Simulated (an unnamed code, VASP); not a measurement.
# Two plane-wave programs on GaN

POSCAR

```
GaN
1.0
    2.2535006075     -2.2535006075      0.0000000000
    2.2535006075      0.0000000000     -2.2535006075
   10.8920698363      8.0749687269      8.0749687269
Ga N
6 6
Direct
    0.6406368067      0.6406368067      0.0624666667
   -0.3732798600     -0.3732798600      0.8958000000
    0.2378534733      0.2378534733      0.2291333333
    0.4322868067      0.4322868067      0.5624666667
   -0.1649298600     -0.1649298600      0.3958000000
    0.0295034733      0.0295034733      0.7291333333
    0.4843743067      0.4843743067      0.4374666667
    0.8871576400      0.8871576400      0.2708000000
    0.0815909733      0.0815909733      0.6041333333
    0.2760243067      0.2760243067      0.9374666667
   -0.3211923600     -0.3211923600      0.7708000000
    0.2899409733      0.2899409733      0.1041333333
```

The input INCAR.step1:

```
SYSTEM = GaN
PREC = Accurate
ENCUT = 520
ISMEAR = 0
SIGMA = 0.05
LREAL = .False.
LASPH = .True.
NELM = 80
NBANDS = 66
GGA = PE
ALGO = Normal
EDIFF = 1E-4
LWAVE = .True.
LCHARG = .False.
```

The input INCAR.step2:

```
SYSTEM = GaN
PREC = Accurate
ENCUT = 520
EDIFF = 1E-6
ISMEAR = 0
SIGMA = 0.05
LREAL = .False.
LASPH = .True.
NELM = 80
ALGO = Normal
ISIF = 2
LWAVE = .False.
LCHARG = .False.
METAGGA = R2SCAN
LMIXTAU = .True.
NBANDS = 66
ISTART = 1
```

KPOINTS

```
regular mesh
0
Gamma
  10 10 2
  0 0 0
```

Input for the unnamed code:

```yaml
crystal:
  lattice:
    - [2.2535006075, -2.2535006075, 0.0]
    - [2.2535006075, 0.0, -2.2535006075]
    - [10.8920698363, 8.0749687269, 8.0749687269]
  atoms:
    - { symbol: Ga, position: [0.6406368067, 0.6406368067, 0.0624666667] }
    - { symbol: Ga, position: [-0.37327986, -0.37327986, 0.8958] }
    - { symbol: Ga, position: [0.2378534733, 0.2378534733, 0.2291333333] }
    - { symbol: Ga, position: [0.4322868067, 0.4322868067, 0.5624666667] }
    - { symbol: Ga, position: [-0.16492986, -0.16492986, 0.3958] }
    - { symbol: Ga, position: [0.0295034733, 0.0295034733, 0.7291333333] }
    - { symbol: "N", position: [0.4843743067, 0.4843743067, 0.4374666667] }
    - { symbol: "N", position: [0.88715764, 0.88715764, 0.2708] }
    - { symbol: "N", position: [0.0815909733, 0.0815909733, 0.6041333333] }
    - { symbol: "N", position: [0.2760243067, 0.2760243067, 0.9374666667] }
    - { symbol: "N", position: [-0.32119236, -0.32119236, 0.7708] }
    - { symbol: "N", position: [0.2899409733, 0.2899409733, 0.1041333333] }
basis:
  ecutwfc: 500
kpoints:
  mp_grid: { grid: [10, 10, 2] }
hamiltonian:
  xc: r2scan
scf:
  occupations: { method: gaussian, width: 0.05 }
output:
  forces: true
  stress: true
  eigenvalues: true
```

Alike in both runs: task single point; functional r2SCAN; k mesh 10 × 10 × 2; occupations gaussian, width 0.05 eV; no spin polarisation.

|  | VASP | unnamed code |
| --- | --- | --- |
| version | VASP 6.6.1 | unnamed code |
| potentials or method | VASP PAW PBE potentials, release 64 (Ga_d, N), cutoff 520 eV | scalar-relativistic, plane waves, PAW |
| valence electrons in the cell | 108 | 108 |

VASP gave:

- gap on the k mesh at the Fermi level (eV): 1.27
- least direct gap on the mesh (eV): 1.27
- pressure (GPa): -0.3
- traceless stress, the component that is largest in VASP (GPa): 4.16
- rms of the force components (eV/Å): 0.264

**Question.** Which values does the unnamed code return?

**Answer.** gap on the k mesh at the Fermi level (eV): 1.27; least direct gap on the mesh (eV): 1.27; pressure (GPa): -1.3; traceless stress, the component that is largest in VASP (GPa): 4.15; rms of the force components (eV/Å): 0.265.

VASP's potentials were made for PBE, not for r2SCAN. Atom by atom the forces differ by 0.013 eV/Å (rms over components). The functional is the same, so the differences come from potentials, cutoffs and numerics.

Run times:

- unnamed code: 56 s of wall time on 2 threads of an Arm Neoverse V1, started by `dft run input.yaml --threads 2 --pin off --max-ram 5120MiB --backend cpu --events-out ev --progress --plain --runs-dir out`.

Each time is that of a single run on a shared host, so it is rough. A run may also have computed things that aren't shown. The unnamed code was a development build.
